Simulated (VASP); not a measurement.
# WSeS (v_hb.b) in VASP: single point with PBEsol+D4

Aim: the single point of WSeS (v_hb.b) with PBEsol+D4.

All numbers are computed with VASP 6.6.1; they aren't measurements. Logs are shortened: lines on timing, memory, paths and dates and some standing lists are left out, and cuts for length are marked.

### 1 The cell of the first run

The cell holds a slab with vacuum, 3 atoms: a = 3.189 Å, b = 3.189 Å, c = 24.600 Å, α = 90.00°, β = 90.00°, γ = 120.00°.

### 2 Single point, PBEsol+D4

Input file INCAR:

```
  ALGO = Normal
  DIPOL = 0.5 0.5 0.624
  EDIFF = 1E-6
  ENCUT = 400
  GGA = PS
  GGA_COMPAT = F
  IDIPOL = 3
  ISIF = 2
  ISMEAR = 0
  IVDW = 13
  LASPH = T
  LCHARG = F
  LDIPOL = T
  LREAL = F
  LWAVE = F
  NBANDS = 20
  NELM = 120
  NELMDL = -8
  PREC = Accurate
  SIGMA = 0.04
```

Input file KPOINTS:

```
k-points
0
Gamma
  12 12 1
```

Input file POSCAR:

```
WSeS
1.0
    3.1894747365      0.0000000000      0.0000000000
   -1.5947373682      2.7621661465      0.0000000000
    0.0000000000      0.0000000000     24.6000000000
S W Se
1 1 1
Direct
    0.3333333333      0.6666666667      0.5591691439
    0.6666666667      0.3333333333      0.6217042183
    0.3333333333      0.6666666667      0.6912140885
```

Potentials or basis: VASP PAW PBE potentials, release 64 (S, W_sv, Se).

Started as:

```console
$ cat potpaw_PBE.64/S/POTCAR potpaw_PBE.64/W_sv/POTCAR potpaw_PBE.64/Se/POTCAR > POTCAR
$ mpirun -np 1 vasp_std > vasp.out
```

OUTCAR:

```text
EDIFF = 1E-6
   ENCUT = 400
   GGA = PS
   ISIF = 2
   ISMEAR = 0
   IVDW = 13
   LASPH = T
   LREAL = F
   NELM = 120
   NELMDL = -8
   PREC = Accurate

 ion  position               nearest neighbor table
   1  0.333  0.667  0.559-   2 2.40   2 2.40   2 2.40
   2  0.667  0.333  0.622-   1 2.40   1 2.40   1 2.40   3 2.51   3 2.51   3 2.51
   3  0.333  0.667  0.691-   2 2.51   2 2.51   2 2.51

  LATTYP: Found a hexagonal cell.
 ALAT       =     3.1894747365
 C/A-ratio  =     7.7128687425

  Lattice vectors:

 A1 = (   3.1894747365,   0.0000000000,   0.0000000000)
 A2 = (  -1.5947373682,   2.7621661465,   0.0000000000)
 A3 = (   0.0000000000,   0.0000000000,  24.6000000000)

Analysis of symmetry for initial positions (statically):
=====================================================================
 Subroutine PRICEL returns:
 Original cell was already a primitive cell.

 Routine SETGRP: Setting up the symmetry group for a
 hexagonal supercell.

 Subroutine GETGRP returns: Found  6 space group operations
 (whereof  6 operations were pure point group operations)
 out of a pool of 24 trial point group operations.

The static configuration has the point symmetry C_3v.

Analysis of symmetry for dynamics (positions and initial velocities):
=====================================================================
 Subroutine PRICEL returns:
 Original cell was already a primitive cell.

 Routine SETGRP: Setting up the symmetry group for a
 hexagonal supercell.

 Subroutine GETGRP returns: Found  6 space group operations
 (whereof  6 operations were pure point group operations)
 out of a pool of 24 trial point group operations.

The dynamic configuration has the point symmetry C_3v.

 Subroutine INISYM returns: Found  6 space group operations
 (whereof  6 operations are pure point group operations),
 and found     1 'primitive' translations

----------------------------------------------------------------------------------------

                                     Primitive cell

  volume of cell :     216.7225

  direct lattice vectors                    reciprocal lattice vectors
     3.189474736  0.000000000  0.000000000     0.313531250  0.181017351  0.000000000
    -1.594737368  2.762166146  0.000000000     0.000000000  0.362034703  0.000000000
     0.000000000  0.000000000 24.600000000     0.000000000  0.000000000  0.040650407

  length of vectors
     3.189474736  3.189474736 24.600000000     0.362034703  0.362034703  0.040650407

  position of ions in fractional coordinates (direct lattice)
     0.333333333  0.666666667  0.559169144
     0.666666667  0.333333333  0.621704218
     0.333333333  0.666666667  0.691214088

  ion indices of the primitive-cell ions
   primitive index   ion index
                 1           1
                 2           2
                 3           3

----------------------------------------------------------------------------------------

 KPOINTS: k-points

Automatic generation of k-mesh.
 Grid dimensions read from file:
 generate k-points for:   12   12    1

 Generating k-lattice:

  Cartesian coordinates                     Fractional coordinates (reciprocal lattice)
     0.026127604  0.015084779  0.000000000     0.083333333 -0.000000000  0.000000000
     0.000000000  0.030169559  0.000000000     0.000000000  0.083333333  0.000000000
     0.000000000  0.000000000  0.040650407     0.000000000  0.000000000  1.000000000

  Length of vectors
     0.030169559  0.030169559  0.040650407

  Shift w.r.t. Gamma in fractional coordinates (k-lattice)
     0.000000000  0.000000000  0.000000000

 Subroutine IBZKPT returns following result:
 ===========================================

 Found     19 irreducible k-points:

 Following reciprocal coordinates:
            Coordinates               Weight
  0.000000  0.000000  0.000000      1.000000
  0.083333 -0.000000  0.000000      6.000000
  0.166667 -0.000000  0.000000      6.000000
  0.250000 -0.000000  0.000000      6.000000
  0.333333 -0.000000  0.000000      6.000000
  0.416667  0.000000  0.000000      6.000000
[... 11 lines left out ...]
  0.333333  0.250000  0.000000     12.000000
  0.333333  0.333333  0.000000      2.000000
   k-points           NKPTS =     19   k-points in BZ     NKDIM =     19   number of bands    NBANDS=     20
   number of dos      NEDOS =    301   number of ions     NIONS =      3
   total plane-waves  NPLWV =  92160
   dimension x,y,z NGX =    24 NGY =   24 NGZ =  160
   dimension x,y,z NGXF=    48 NGYF=   48 NGZF=  320
   ions per type =               1   1   1
   NGX,Y,Z   is equivalent  to a cutoff of  12.51, 12.51, 10.81 a.u.
   NGXF,Y,Z  is equivalent  to a cutoff of  25.02, 25.02, 21.63 a.u.
 SYSTEM =  unknown system
   PREC   = accura    normal or accurate (medium, high low for compatibility)
   ISTART =      0    job   : 0-new  1-cont  2-samecut
   ICHARG =      2    charge: 1-file 2-atom 10-const
   ISPIN  =      1    spin polarized calculation?
   LNONCOLLINEAR =      F non collinear calculations
   LSORBIT =      F    spin-orbit coupling
   LASPH  =      T    aspherical Exc in radial PAW
   ENCUT  =  400.0 eV  29.40 Ry    5.42 a.u.   5.20  5.20 40.12*2*pi/ulx,y,z
   NELM   =    120;   NELMIN=  2; NELMDL= -8     # of ELM steps
   EDIFF  = 0.1E-05   stopping-criterion for ELM
   LREAL  =      F    real-space projection
   EDIFFG = 0.1E-04   stopping-criterion for IOM
   NSW    =      0    number of steps for IOM
   IBRION =     -1    ionic relax: 0-MD 1-quasi-New 2-CG
   NFREE  =      0    steps in history (QN), initial steepest desc. (CG)
   ISIF   =      2    stress and relaxation
   ISYM   =      2    0-nonsym 1-usesym 2-fastsym
   POTIM  = 0.5000    time-step for ionic-motion
   TEBEG  =    0.0;   TEEND  =   0.0 temperature during run
   PSTRESS=    0.0 pullay stress
   NELECT =      26.0000    total number of electrons
   NUPDOWN=      -1.0000    fix difference up-down
   EMIN   =  10.00;   EMAX   =-10.00  energy-range for DOS
   EFERMI =   0.00;   METHOD = LEGACY
   ISMEAR =     0;   SIGMA  =   0.04  broadening in eV -4-tet -1-fermi 0-gaus
   EFERMI_NEDOS =   21; number of points for ismear=-14 and -15
   IALGO  =     38    algorithm
   IMIX   =      4    mixing-type and parameters
     AMIX     =   0.40;   BMIX     =  1.00
     AMIX_MAG =   1.60;   BMIX_MAG =  1.00
  volume/ion in A,a.u.               =      72.24       487.51
  Fermi-wavevector in a.u.,A,eV,Ry     =   0.807417  1.525797  8.869942  0.651922
  Thomas-Fermi vector in A             =   1.916032
   LORBIT       =      0    0 simple, 1 ext, 2 COOP (PROOUT), +10 PAW based schemes
   GGA     = PS    functional components
   LHFCALC =     F    Hartree Fock is set to
   AEXX    =    0.0000 exact exchange contribution
   IVDW    =    13    specifies the selected vdW correction
   LEPSILON=     F    determine dielectric tensor
   LRPA    =     F    only Hartree local field effects (RPA)
 non-spin polarized calculation
 Gauss-broadening in eV      SIGMA  =   0.04
  energy-cutoff  :      400.00
  volume of cell :      216.72
 maximum number of plane-waves:      3969
 NGX is ok and might be reduce to    24
   NGX = 11   NGY = 11   NGZ = 81

 dipolmoment           0.000000      0.000000      0.000019 electrons x Angstroem

 number of electron      26.0000003 magnetization

 dipolmoment           0.000000      0.000000     -0.033184 electrons x Angstroem

 Free energy of the ion-electron system (eV)
  ---------------------------------------------------
  ext. energy  EPLUGINS =         0.00000000
  ---------------------------------------------------
  free energy    TOTEN  =       -24.20902720 eV

  energy without entropy =      -24.20902720  energy(sigma->0) =      -24.20902720

 E-fermi :  -2.0561     XC(G=0):  -3.2604

 val. band max:       -2.3667183633   @ k =   0.3333   0.3333   0.0000
 cond. band min:      -0.5601029213   @ k =   0.1667   0.1667   0.0000
 fundamental gap:      1.8066154420
 Fermi energy:        -2.0560945720

 k-point     1 :       0.0000    0.0000    0.0000
  band No.  band energies     occupation
      1     -76.2376      2.00000
      2     -40.5258      2.00000
      3     -40.3315      2.00000
      4     -40.3315      2.00000
      5     -17.3524      2.00000
      6     -15.7742      2.00000
[... 12 lines left out ...]
     19       2.9184      0.00000
     20       3.0825      0.00000

 k-point     2 :       0.0833   -0.0000    0.0000
  band No.  band energies     occupation
      1     -76.2365      2.00000
      2     -40.5217      2.00000
      3     -40.3540      2.00000
      4     -40.3367      2.00000
      5     -17.2356      2.00000
      6     -15.7211      2.00000
[... 12 lines left out ...]
     19       3.1788      0.00000
     20       3.2285      0.00000

 k-point     3 :       0.1667   -0.0000    0.0000
  band No.  band energies     occupation
      1     -76.2334      2.00000
      2     -40.5103      2.00000
      3     -40.4150      2.00000
      4     -40.3510      2.00000
      5     -16.9010      2.00000
      6     -15.5698      2.00000
[... 12 lines left out ...]
     19       3.6129      0.00000
     20       3.6658      0.00000

 k-point     4 :       0.2500   -0.0000    0.0000
  band No.  band energies     occupation
      1     -76.2293      2.00000
      2     -40.4976      2.00000
      3     -40.4944      2.00000
      4     -40.3703      2.00000
      5     -16.3971      2.00000
      6     -15.3462      2.00000
[... 12 lines left out ...]
     19       4.1880      0.00000
     20       4.3165      0.00000

 k-point     5 :       0.3333   -0.0000    0.0000
  band No.  band energies     occupation
      1     -76.2252      2.00000
      2     -40.5785      2.00000
      3     -40.4789      2.00000
      4     -40.3896      2.00000
      5     -15.8149      2.00000
      6     -15.0973      2.00000
[... 12 lines left out ...]
     19       4.5161      0.00000
     20       4.9046      0.00000

 k-point     6 :       0.4167    0.0000    0.0000
  band No.  band energies     occupation
      1     -76.2222      2.00000
      2     -40.6372      2.00000
      3     -40.4674      2.00000
      4     -40.4037      2.00000
      5     -15.3115      2.00000
      6     -14.8920      2.00000
[... 12 lines left out ...]
     19       4.8085      0.00000
     20       5.0860      0.00000

 k-point     7 :       0.5000   -0.0000    0.0000
  band No.  band energies     occupation
      1     -76.2211      2.00000
      2     -40.6585      2.00000
      3     -40.4632      2.00000
      4     -40.4089      2.00000
      5     -15.1046      2.00000
      6     -14.8084      2.00000
[... 12 lines left out ...]
     19       5.0393      0.00000
     20       5.2377      0.00000
[... 162 lines left out ...]
 k-point    15 :       0.3333    0.1667    0.0000
  band No.  band energies     occupation
      1     -76.2211      2.00000
      2     -40.6177      2.00000
      3     -40.4633      2.00000
      4     -40.4512      2.00000
      5     -15.1365      2.00000
      6     -14.7969      2.00000
[... 12 lines left out ...]
     19       5.4848      0.00000
     20       6.0484      0.00000

 k-point    16 :       0.4167    0.1667    0.0000
  band No.  band energies     occupation
      1     -76.2202      2.00000
      2     -40.6319      2.00000
      3     -40.4601      2.00000
      4     -40.4596      2.00000
      5     -14.9560      2.00000
      6     -14.7166      2.00000
[... 12 lines left out ...]
     19       5.9770      0.00000
     20       6.5118      0.00000

 k-point    17 :       0.2500    0.2500    0.0000
  band No.  band energies     occupation
      1     -76.2211      2.00000
      2     -40.5984      2.00000
      3     -40.4710      2.00000
      4     -40.4633      2.00000
      5     -15.1469      2.00000
      6     -14.7930      2.00000
[... 12 lines left out ...]
     19       5.4919      0.00000
     20       5.8323      0.00000

 k-point    18 :       0.3333    0.2500    0.0000
  band No.  band energies     occupation
      1     -76.2196      2.00000
      2     -40.6022      2.00000
      3     -40.5040      2.00000
      4     -40.4575      2.00000
      5     -14.8703      2.00000
      6     -14.6604      2.00000
[... 12 lines left out ...]
     19       5.2040      0.00000
     20       6.5250      0.00000

 k-point    19 :       0.3333    0.3333    0.0000
  band No.  band energies     occupation
      1     -76.2191      2.00000
      2     -40.5762      2.00000
      3     -40.5437      2.00000
      4     -40.4554      2.00000
      5     -14.7732      2.00000
      6     -14.6033      2.00000
[... 12 lines left out ...]
     19       4.5856      0.00000
     20       6.8091      0.00000

------------------------ aborting loop because EDIFF is reached ----------------------------------------

 vacuum level on the upper side and lower side of the slab       (xc-potential included)        -0.345         0.323

  DFT-D4 for vdW energy calculation

  Edisp (eV):   -0.55537

  FORCE on cell =-STRESS in cart. coord.  units (eV):
  Direction    XX          YY          ZZ          XY          YZ          ZX
  --------------------------------------------------------------------------------------
  -------------------------------------------------------------------------------------
  Total       0.08641     0.08641     0.11982     0.00000     0.00000    -0.00000
  in kB       0.63882     0.63882     0.88577     0.00000     0.00000    -0.00000
  external pressure =        0.72 kB  Pullay stress =        0.00 kB

 VOLUME and BASIS-vectors are now :
 -----------------------------------------------------------------------------
  energy-cutoff  :      400.00
  volume of cell :      216.72
      direct lattice vectors                 reciprocal lattice vectors
     3.189474736  0.000000000  0.000000000     0.313531250  0.181017351  0.000000000
    -1.594737368  2.762166146  0.000000000     0.000000000  0.362034703  0.000000000
     0.000000000  0.000000000 24.600000000     0.000000000  0.000000000  0.040650407

 POSITION                                       TOTAL-FORCE (eV/Angst)
 -----------------------------------------------------------------------------------
     -0.00000      1.84144     13.75556        -0.000000     -0.000000     -0.010749
      1.59474      0.92072     15.29392        -0.000000      0.000000     -0.061049
     -0.00000      1.84144     17.00387         0.000000     -0.000000      0.071798
 -----------------------------------------------------------------------------------
    total drift:                                0.000000      0.000000      0.000156

  FREE ENERGIE OF THE ION-ELECTRON SYSTEM (eV)
  ---------------------------------------------------
  free  energy   TOTEN  =       -24.7643962203 eV

  energy  without entropy=      -24.7643962203  energy(sigma->0) =      -24.76439622

 vacuum level on the upper side and lower side of the slab         2.652         3.343
```

Run time: 3.6 min. Hardware: 1 thread of Intel Xeon 8259CL, shared host; peak memory 0.32 GiB.

Results:

* Free energy: -24.7644 eV
* Largest force: 0.072 eV/Å
* Band gap on the k mesh: 1.81 eV, indirect (least direct gap 1.90 eV)
* Dispersion energy per atom: -0.185 eV

Forces on the atoms (eV/Å):
```
S    0.000  0.000 -0.011
W    0.000  0.000 -0.061
Se   0.000  0.000  0.072
```

Caveat: the PAW data sets were made with another functional, which shifts forces and pressure a little; spin-orbit coupling is left out, which moves the levels of the heavy elements.
